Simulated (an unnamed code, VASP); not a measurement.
**Two plane-wave programs on SiO2**

```
Si O
1.0
     4.97270    0.00000    0.00000
     0.00000    4.97270    0.00000
     0.00000    0.00000    6.99496
Si O
4 8
Cartesian
  1.5102 1.5102 0.0000
  0.9762 3.9965 1.7487
  3.4625 3.4625 3.4975
  3.9965 0.9762 5.2462
  1.1811 0.5673 1.2826
  1.9191 3.6674 3.0314
  3.7916 4.4054 4.7801
  3.0536 1.3053 6.5289
  3.6674 1.9191 3.9636
  4.4054 3.7916 2.2148
  1.3053 3.0536 0.4661
  0.5673 1.1811 5.7123
```

Change from the starting cell: z stretched by +1 %, ions relaxed.

Alike in both runs: functional PBE; k mesh 6 × 6 × 5; occupations fermi-dirac, width 0.02 eV; no spin polarisation.

The unnamed code relaxed the structure, and its values are those at the end. VASP's run is a single point on that final structure, the one shown.

```csv
,VASP,unnamed code
version,VASP 6.6.1,unnamed code
potentials or method,"VASP PAW PBE potentials, release 64 (Si, O)","plane-wave PAW, scalar-relativistic"
plane-wave cutoff (eV),520,420
valence electrons in the cell,64,64
```

```tsv
	VASP	unnamed code	unnamed code less VASP
gap on the k mesh at the Fermi level (eV)	5.62	5.62	0.000
pressure (GPa)	1.2	1.1	-0.12
rms of the force components (eV/Å)	0.013	0.005	-0.0078
```

With one functional, cell and mesh, what is left measures potentials, basis and numerics. The unnamed code's warnings: stress scf threshold loose.

Cost of the runs:

- unnamed code: 18 s of wall time on 4 threads of an Arm Neoverse V1, started by `dft run input.yaml --threads 4 --pin off --max-ram 8192MiB --backend cpu --events-out ev --progress --plain --runs-dir out`.

Each time is that of a single run on a host shared with other jobs, which can slow it. The unnamed code's time covers its whole relaxation, of 4 steps. The unnamed code was a development build. These times show the scale of the cost.
